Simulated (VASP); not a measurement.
# TiTe in VASP: a series of runs

Runs on TiTe. Level: PBEsol. Tasks: single point.

All numbers are computed with VASP 6.6.1; they aren't measurements. Logs are shortened: lines on timing, memory, paths and dates and some standing lists are left out, and cuts for length are marked.

## 1. The cell of the first run

The structure is hexagonal, space group P6_3/mmc (No. 194). The conventional cell has a = 3.893 Å, b = 3.893 Å, c = 6.487 Å, α = 90.00°, β = 90.00°, γ = 120.00°. Within 3.7 Å of Te (site symmetry -6m2) lie 6 Ti at 2.77 Å. Within 3.7 Å of Ti (site symmetry -3m) lie 6 Te at 2.77 Å and 2 Ti at 3.24 Å.

## 2. Single point, PBEsol (volume scaled by 1.04)

The input, INCAR:

```
SYSTEM = TiTe
  PREC = Accurate
  ENCUT = 520
  EDIFF = 1E-6
  ISMEAR = -1
  SIGMA = 0.05
  LREAL = .False.
  LASPH = .True.
  NELM = 80
  ALGO = Normal
  ISIF = 2
  LWAVE = .False.
  LCHARG = .False.
  GGA = PS
  NBANDS = 26
```

The input, KPOINTS:

```
regular mesh
0
Gamma
  8 8 4
  0 0 0
```

The input, POSCAR:

```
TiTe
1.0
    3.8925584295      0.0000000000      0.0000000000
   -1.9462792147      3.3710544856      0.0000000000
    0.0000000000      0.0000000000      6.4872596627
Te Ti
2 2
Direct
    0.6666666667      0.3333333333      0.7500000000
    0.3333333333      0.6666666667      0.2500000000
    0.0000000000      0.0000000000      0.5000000000
    0.0000000000      0.0000000000      0.0000000000
```

Potentials or basis: VASP PAW PBE potentials, release 64 (Te, Ti_sv).

Launch:

```bash
$ cat potpaw_PBE.64/Te/POTCAR potpaw_PBE.64/Ti_sv/POTCAR > POTCAR
$ mpirun -np 1 vasp_std > vasp.out
```

OUTCAR:

```text
SYSTEM = TiTe
   PREC = Accurate
   ENCUT = 520
   EDIFF = 1E-6
   ISMEAR = -1
   LREAL = .False.
   LASPH = .True.
   NELM = 80
   ISIF = 2
   GGA = PS

 ion  position               nearest neighbor table
   1  0.667  0.333  0.750-   3 2.77   4 2.77   3 2.77   4 2.77   3 2.77   4 2.77
   2  0.333  0.667  0.250-   3 2.77   4 2.77   3 2.77   4 2.77   3 2.77   4 2.77
   3  0.000  0.000  0.500-   1 2.77   2 2.77   2 2.77   1 2.77   1 2.77   2 2.77
   4  0.000  0.000  0.000-   1 2.77   2 2.77   2 2.77   1 2.77   1 2.77   2 2.77

  LATTYP: Found a hexagonal cell.
 ALAT       =     3.8925584295
 C/A-ratio  =     1.6665799063

  Lattice vectors:

 A1 = (   3.8925584295,   0.0000000000,   0.0000000000)
 A2 = (  -1.9462792147,   3.3710544856,   0.0000000000)
 A3 = (   0.0000000000,   0.0000000000,   6.4872596627)

Analysis of symmetry for initial positions (statically):
=====================================================================
 Subroutine PRICEL returns:
 Original cell was already a primitive cell.

 Routine SETGRP: Setting up the symmetry group for a
 hexagonal supercell.

 Subroutine GETGRP returns: Found 24 space group operations
 (whereof 12 operations were pure point group operations)
 out of a pool of 24 trial point group operations.

The static configuration has the point symmetry D_3d.
 The point group associated with its full space group is D_6h.

Analysis of symmetry for dynamics (positions and initial velocities):
=====================================================================
 Subroutine PRICEL returns:
 Original cell was already a primitive cell.

 Routine SETGRP: Setting up the symmetry group for a
 hexagonal supercell.

 Subroutine GETGRP returns: Found 24 space group operations
 (whereof 12 operations were pure point group operations)
 out of a pool of 24 trial point group operations.

The dynamic configuration has the point symmetry D_3d.
 The point group associated with its full space group is D_6h.

 Subroutine INISYM returns: Found 24 space group operations
 (whereof 12 operations are pure point group operations),
 and found     1 'primitive' translations

----------------------------------------------------------------------------------------

                                     Primitive cell

  volume of cell :      85.1260

  direct lattice vectors                    reciprocal lattice vectors
     3.892558430  0.000000000  0.000000000     0.256900447  0.148321542  0.000000000
    -1.946279215  3.371054486  0.000000000     0.000000000  0.296643084  0.000000000
     0.000000000  0.000000000  6.487259663     0.000000000  0.000000000  0.154148292

  length of vectors
     3.892558430  3.892558429  6.487259663     0.296643084  0.296643084  0.154148292

  position of ions in fractional coordinates (direct lattice)
     0.666666667  0.333333333  0.750000000
     0.333333333  0.666666667  0.250000000
     0.000000000  0.000000000  0.500000000
     0.000000000  0.000000000  0.000000000

  ion indices of the primitive-cell ions
   primitive index   ion index
                 1           1
                 2           2
                 3           3
                 4           4

----------------------------------------------------------------------------------------

 KPOINTS: regular mesh

Automatic generation of k-mesh.
 Grid dimensions read from file:
 generate k-points for:    8    8    4

 Generating k-lattice:

  Cartesian coordinates                     Fractional coordinates (reciprocal lattice)
     0.032112556  0.018540193  0.000000000     0.125000000  0.000000000  0.000000000
     0.000000000  0.037080386  0.000000000     0.000000000  0.125000000  0.000000000
     0.000000000  0.000000000  0.038537073     0.000000000  0.000000000  0.250000000

  Length of vectors
     0.037080386  0.037080386  0.038537073

  Shift w.r.t. Gamma in fractional coordinates (k-lattice)
     0.000000000  0.000000000  0.000000000

 Subroutine IBZKPT returns following result:
 ===========================================

 Found     30 irreducible k-points:

 Following reciprocal coordinates:
            Coordinates               Weight
  0.000000  0.000000  0.000000      1.000000
  0.125000 -0.000000  0.000000      6.000000
  0.250000 -0.000000  0.000000      6.000000
  0.375000 -0.000000  0.000000      6.000000
  0.500000 -0.000000  0.000000      3.000000
  0.125000  0.125000  0.000000      6.000000
[... 16 lines left out ...]
  0.250000 -0.000000  0.500000      6.000000
  0.375000 -0.000000  0.500000      6.000000
 [... further k-points ...]
   k-points           NKPTS =     30   k-points in BZ     NKDIM =     30   number of bands    NBANDS=     26
   number of dos      NEDOS =    301   number of ions     NIONS =      4
   total plane-waves  NPLWV =  43200
   dimension x,y,z NGX =    30 NGY =   30 NGZ =   48
   dimension x,y,z NGXF=    60 NGYF=   60 NGZF=   96
   ions per type =               2   2
   NGX,Y,Z   is equivalent  to a cutoff of  12.81, 12.81, 12.30 a.u.
   NGXF,Y,Z  is equivalent  to a cutoff of  25.63, 25.63, 24.60 a.u.
 SYSTEM =  TiTe
   PREC   = accura    normal or accurate (medium, high low for compatibility)
   ISTART =      0    job   : 0-new  1-cont  2-samecut
   ICHARG =      2    charge: 1-file 2-atom 10-const
   ISPIN  =      1    spin polarized calculation?
   LNONCOLLINEAR =      F non collinear calculations
   LSORBIT =      F    spin-orbit coupling
   LASPH  =      T    aspherical Exc in radial PAW
   ENCUT  =  520.0 eV  38.22 Ry    6.18 a.u.   7.24  7.24 12.06*2*pi/ulx,y,z
   NELM   =     80;   NELMIN=  2; NELMDL= -5     # of ELM steps
   EDIFF  = 0.1E-05   stopping-criterion for ELM
   LREAL  =      F    real-space projection
   EDIFFG = 0.1E-04   stopping-criterion for IOM
   NSW    =      0    number of steps for IOM
   IBRION =     -1    ionic relax: 0-MD 1-quasi-New 2-CG
   NFREE  =      0    steps in history (QN), initial steepest desc. (CG)
   ISIF   =      2    stress and relaxation
   ISYM   =      2    0-nonsym 1-usesym 2-fastsym
   POTIM  = 0.5000    time-step for ionic-motion
   TEBEG  =    0.0;   TEEND  =   0.0 temperature during run
   PSTRESS=    0.0 pullay stress
   NELECT =      36.0000    total number of electrons
   NUPDOWN=      -1.0000    fix difference up-down
   EMIN   =  10.00;   EMAX   =-10.00  energy-range for DOS
   EFERMI =   0.00;   METHOD = LEGACY
   ISMEAR =    -1;   SIGMA  =   0.05  broadening in eV -4-tet -1-fermi 0-gaus
   EFERMI_NEDOS =   21; number of points for ismear=-14 and -15
   IALGO  =     38    algorithm
   IMIX   =      4    mixing-type and parameters
     AMIX     =   0.40;   BMIX     =  1.00
     AMIX_MAG =   1.60;   BMIX_MAG =  1.00
  volume/ion in A,a.u.               =      21.28       143.61
  Fermi-wavevector in a.u.,A,eV,Ry     =   1.228820  2.322133 20.544778  1.509999
  Thomas-Fermi vector in A             =   2.363731
   LORBIT       =      0    0 simple, 1 ext, 2 COOP (PROOUT), +10 PAW based schemes
   GGA     = PS    functional components
   LHFCALC =     F    Hartree Fock is set to
   AEXX    =    0.0000 exact exchange contribution
   IVDW    =     0    specifies the selected vdW correction
   LEPSILON=     F    determine dielectric tensor
   LRPA    =     F    only Hartree local field effects (RPA)
 non-spin polarized calculation
  energy-cutoff  :      520.00
  volume of cell :       85.13
 maximum number of plane-waves:      2308
 NGX is ok and might be reduce to    30
   NGX = 15   NGY = 15   NGZ = 25

 number of electron      36.0000007 magnetization

 Free energy of the ion-electron system (eV)
  ---------------------------------------------------
  ext. energy  EPLUGINS =         0.00000000
  ---------------------------------------------------
  free energy    TOTEN  =       -26.24320773 eV

  energy without entropy =      -26.20582303  energy(sigma->0) =      -26.22451538

 E-fermi :   9.5975     XC(G=0): -10.9764

 val. band max:        9.5911977539   @ k =   0.2500  -0.0000   0.2500
 cond. band min:       9.6038617574   @ k =   0.1250   0.1250   0.2500
 fundamental gap:      0.0126640035
 Fermi energy:         9.5975287705

 k-point     1 :       0.0000    0.0000    0.0000
  band No.  band energies     occupation
      1     -47.5555      2.00000
      2     -47.5435      2.00000
      3     -23.9951      2.00000
      4     -23.9951      2.00000
      5     -23.9796      2.00000
      6     -23.9796      2.00000
[... 18 lines left out ...]
     25      12.4302      0.00000
     26      13.5335      0.00000

 k-point     2 :       0.1250   -0.0000    0.0000
  band No.  band energies     occupation
      1     -47.5551      2.00000
      2     -47.5432      2.00000
      3     -24.0009      2.00000
      4     -23.9965      2.00000
      5     -23.9843      2.00000
      6     -23.9805      2.00000
[... 18 lines left out ...]
     25      12.2503      0.00000
     26      13.0525      0.00000

 k-point     3 :       0.2500   -0.0000    0.0000
  band No.  band energies     occupation
      1     -47.5543      2.00000
      2     -47.5424      2.00000
      3     -24.0150      2.00000
      4     -23.9998      2.00000
      5     -23.9956      2.00000
      6     -23.9828      2.00000
[... 18 lines left out ...]
     25      11.8816      0.00000
     26      12.9378      0.00000

 k-point     4 :       0.3750   -0.0000    0.0000
  band No.  band energies     occupation
      1     -47.5535      2.00000
      2     -47.5416      2.00000
      3     -24.0290      2.00000
      4     -24.0069      2.00000
      5     -24.0032      2.00000
      6     -23.9851      2.00000
[... 18 lines left out ...]
     25      12.4467      0.00000
     26      13.3415      0.00000
[... 496 lines left out ...]
      1     -47.5492      2.00000
      2     -47.5492      2.00000
      3     -23.9926      2.00000
      4     -23.9926      2.00000
      5     -23.9885      2.00000
      6     -23.9885      2.00000
[... 18 lines left out ...]
     25      12.0017      0.00000
     26      12.0017      0.00000

 k-point    23 :       0.2500   -0.0000    0.5000
  band No.  band energies     occupation
      1     -47.5483      2.00000
      2     -47.5483      2.00000
      3     -24.0053      2.00000
      4     -24.0053      2.00000
      5     -23.9913      2.00000
      6     -23.9913      2.00000
[... 18 lines left out ...]
     25      11.8865      0.00000
     26      11.8865      0.00000

 k-point    24 :       0.3750   -0.0000    0.5000
  band No.  band energies     occupation
      1     -47.5475      2.00000
      2     -47.5475      2.00000
      3     -24.0180      2.00000
      4     -24.0180      2.00000
      5     -23.9942      2.00000
      6     -23.9942      2.00000
[... 18 lines left out ...]
     25      11.8766      0.00000
     26      11.8766      0.00000

 [... further k-points ...]
[... 5 lines left out ...]
  --------------------------------------------------------------------------------------
  -------------------------------------------------------------------------------------
  Total       -1.0425266     -1.0425266      1.3677498     -0.0000000      0.0000000      0.0000000
  in kB      -19.6216495    -19.6216495     25.7427570     -0.0000000      0.0000000      0.0000000
  external PRESSURE =      -4.5001806 kB  Pullay stress =       0.0000000 kB

 VOLUME and BASIS-vectors are now :
 -----------------------------------------------------------------------------
  energy-cutoff  :      520.00
  volume of cell :       85.13
      direct lattice vectors                 reciprocal lattice vectors
     3.892558430  0.000000000  0.000000000     0.256900447  0.148321542  0.000000000
    -1.946279215  3.371054486  0.000000000     0.000000000  0.296643084  0.000000000
     0.000000000  0.000000000  6.487259663     0.000000000  0.000000000  0.154148292

 POSITION                                       TOTAL-FORCE (eV/Angst)
 -----------------------------------------------------------------------------------
      1.94628      1.12368      4.86544         0.000000     -0.000000      0.000000
     -0.00000      2.24737      1.62181        -0.000000      0.000000      0.000000
      0.00000      0.00000      3.24363        -0.000000      0.000000      0.000000
      0.00000      0.00000      0.00000        -0.000000      0.000000      0.000000
 -----------------------------------------------------------------------------------
    total drift:                               -0.000000      0.000000     -0.000000

  FREE ENERGIE OF THE ION-ELECTRON SYSTEM (eV)
  ---------------------------------------------------
  free  energy   TOTEN  =       -26.2432077253 eV

  energy  without entropy=      -26.2058230269  energy(sigma->0) =      -26.22451538
```

Wall time 3 min (1 thread of AMD EPYC 7R13, shared host); peak memory 0.2 GiB.

Results:

| Quantity | Value |
| --- | --- |
| Free energy | -26.2432 eV |
| Pressure | -0.5 GPa |
| Band gap on the k mesh | zero (band 18 reaches 9.84 eV, above the bottom of band 19 at 9.06 eV) |

Caveat: the PAW data sets were made with another functional, which shifts forces and pressure a little; spin-orbit coupling is left out, which moves the levels of the heavy elements.

## 3. Single point, PBEsol (volume scaled by 1.06)

The input, INCAR:

```
SYSTEM = TiTe
PREC     = Accurate       ! precision mode
ENCUT    = 520            ! plane-wave cutoff, eV
EDIFF    = 1E-6           ! SCF threshold, eV
ISMEAR   = -1             ! smearing method
SIGMA    = 0.05           ! smearing width, eV
LREAL    = .False.        ! projectors in reciprocal space
LASPH    = .True.         ! aspherical terms in the spheres
NELM     = 80             ! most SCF steps
ALGO     = Normal         ! electronic algorithm
ISIF     = 2              ! what is computed and relaxed
LWAVE    = .False.        ! write WAVECAR
LCHARG   = .True.         ! write CHGCAR
GGA      = PS             ! functional
LELF     = .True.         ! ELF
LVHAR    = .True.       
NBANDS   = 26             ! bands
```

The input, KPOINTS:

```
Automatic mesh
0
Gamma
  8 8 4
  0 0 0
```

The input, POSCAR:

```
TiTe
1.0
    3.9173524637      0.0000000000      0.0000000000
   -1.9586762319      3.3925267491      0.0000000000
    0.0000000000      0.0000000000      6.5285809020
Te Ti
2 2
Direct
    0.6666666667      0.3333333333      0.7500000000
    0.3333333333      0.6666666667      0.2500000000
    0.0000000000      0.0000000000      0.5000000000
    0.0000000000      0.0000000000      0.0000000000
```

Potentials or basis: VASP PAW PBE potentials, release 64 (Te, Ti_sv).

Launch:

```bash
$ cat potpaw_PBE.64/Te/POTCAR potpaw_PBE.64/Ti_sv/POTCAR > POTCAR
$ mpirun -np 1 vasp_std > vasp.out
```

Run time: 3.6 min. Hardware: 1 thread of AMD EPYC 7R13, shared host; peak memory 0.21 GiB.

Results (log left out):

```
Free energy            : -26.2300 eV
Pressure               : -2.2 GPa
Band gap on the k mesh : zero (band 18 reaches 9.60 eV, above the bottom of band 19 at 8.85 eV)
```

Stress tensor (GPa, compression positive):
```
-3.49  0.00  0.00
 0.00 -3.49  0.00
 0.00  0.00  0.52
```

Levels at points of the mesh, in eV from the Fermi level:
```
           k point  band 15  band 16  band 17  band 18  band 19  band 20  band 21  band 22
(0.00, 0.00, 0.00)    -1.17    -0.98    -0.98    -0.52    -0.52    -0.40    -0.40     0.87
(0.50, 0.00, 0.00)    -3.68    -3.00    -1.77    -0.08     0.49     0.63     0.73     1.03
(0.00, 0.00, 0.50)    -2.81    -2.81    -0.04    -0.04    -0.04    -0.04     0.21     0.21
(0.50, 0.00, 0.50)    -3.37    -3.37    -0.85    -0.85     0.76     0.76     0.97     0.97
```

Caveat: the PAW data sets were made with another functional, which shifts forces and pressure a little; spin-orbit coupling is left out, which moves the levels of the heavy elements.

## 4. Single point, PBEsol (atoms moved at random)

The input, INCAR:

```
SYSTEM = TiTe
  PREC = Accurate
  ENCUT = 520
  EDIFF = 1E-7
  ISMEAR = -1
  SIGMA = 0.05
  LREAL = .False.
  LASPH = .True.
  NELM = 80
  ALGO = Normal
  ISIF = 2
  LWAVE = .False.
  LCHARG = .False.
  GGA = PS
  NBANDS = 26
```

KPOINTS is that of step 3.

The input, POSCAR:

```
TiTe
1.0
    3.8420000000      0.0000000000      0.0000000000
   -1.9210000000      3.3272696013      0.0000000000
    0.0000000000      0.0000000000      6.4030000000
Te Ti
2 2
Direct
    0.6780480000      0.3333160000      0.7564290000
    0.3395530000      0.6661550000      0.2463310000
    0.0056240000      0.0033350000      0.4986600000
   -0.0102310000     -0.0019290000      0.0013040000
```

Launch:

```bash
$ cat potpaw_PBE.64/Te/POTCAR potpaw_PBE.64/Ti_sv/POTCAR > POTCAR
$ mpirun -np 1 vasp_std > vasp.out
```

It took 11 min on 1 thread of AMD EPYC 7R13, shared host; peak memory 0.34 GiB.

Results (log left out):

| Property | Result |
| --- | --- |
| Free energy | -26.1735 eV |
| Pressure | 3.8 GPa |
| Largest force | 0.677 eV/Å |
| Band gap on the k mesh | zero (band 18 reaches 10.34 eV, above the bottom of band 19 at 9.59 eV) |

Forces in eV/Å, atoms in the order of the input:
```
Te  -0.418  0.041 -0.530
Te  -0.242  0.010  0.407
Ti   0.052 -0.105  0.149
Ti   0.609  0.054 -0.025
```

Stress tensor (GPa, compression positive):
```
 1.88 -0.30  0.02
-0.30  1.85 -0.14
 0.02 -0.14  7.57
```

Levels at points of the mesh, in eV from the Fermi level:
| k point | band 15 | band 16 | band 17 | band 18 | band 19 | band 20 | band 21 | band 22 |
| --- | --- | --- | --- | --- | --- | --- | --- | --- |
| (0.00, 0.00, 0.00) | -1.10 | -0.93 | -0.91 | -0.51 | -0.49 | -0.42 | -0.37 | 0.96 |
| (0.50, 0.00, 0.00) | -3.83 | -3.03 | -1.92 | -0.07 | 0.54 | 0.70 | 0.82 | 1.14 |
| (0.00, 0.50, 0.00) | -3.81 | -3.04 | -1.90 | -0.09 | 0.54 | 0.70 | 0.81 | 1.13 |
| (0.50, 0.50, 0.00) | -3.81 | -3.02 | -1.91 | -0.09 | 0.55 | 0.70 | 0.80 | 1.13 |
| (0.00, 0.00, 0.50) | -2.81 | -2.77 | -0.09 | -0.08 | -0.03 | -0.01 | 0.22 | 0.36 |
| (0.50, 0.00, 0.50) | -3.48 | -3.45 | -0.94 | -0.92 | 0.81 | 0.86 | 1.04 | 1.10 |
| (0.00, 0.50, 0.50) | -3.47 | -3.43 | -0.95 | -0.91 | 0.81 | 0.86 | 1.03 | 1.09 |
| (0.50, 0.50, 0.50) | -3.52 | -3.39 | -0.97 | -0.88 | 0.81 | 0.86 | 1.03 | 1.09 |

Caveat: the cell differs from its parent crystal (atoms moved at random); the PAW data sets were made with another functional, which shifts forces and pressure a little; spin-orbit coupling is left out, which moves the levels of the heavy elements.

## 5. Overview

```tsv
cell	gap on the mesh (eV)	pressure (GPa)
a = 3.893, b = 3.893, c = 6.487 Å, angles 90.0, 90.0, 120.0°, 4 atoms	none	-0.5
a = 3.917, b = 3.917, c = 6.529 Å, angles 90.0, 90.0, 120.0°, 4 atoms	none	-2.2
a = 3.842, b = 3.842, c = 6.403 Å, angles 90.0, 90.0, 120.0°, 4 atoms	none	3.8
```

Alike in all rows: task single point; level PBEsol; potentials or basis VASP PAW PBE potentials, release 64 (Te, Ti_sv); no spin polarisation; k mesh 8 × 8 × 4; cutoff (eV) 520; smearing fermi-dirac 0.05 eV.

Caveats: the PAW data sets were made with another functional, which shifts forces and pressure a little; spin-orbit coupling is left out, which moves the levels of the heavy elements.

Total energies depend on the potentials used, so only differences within one code and one set of settings carry meaning.
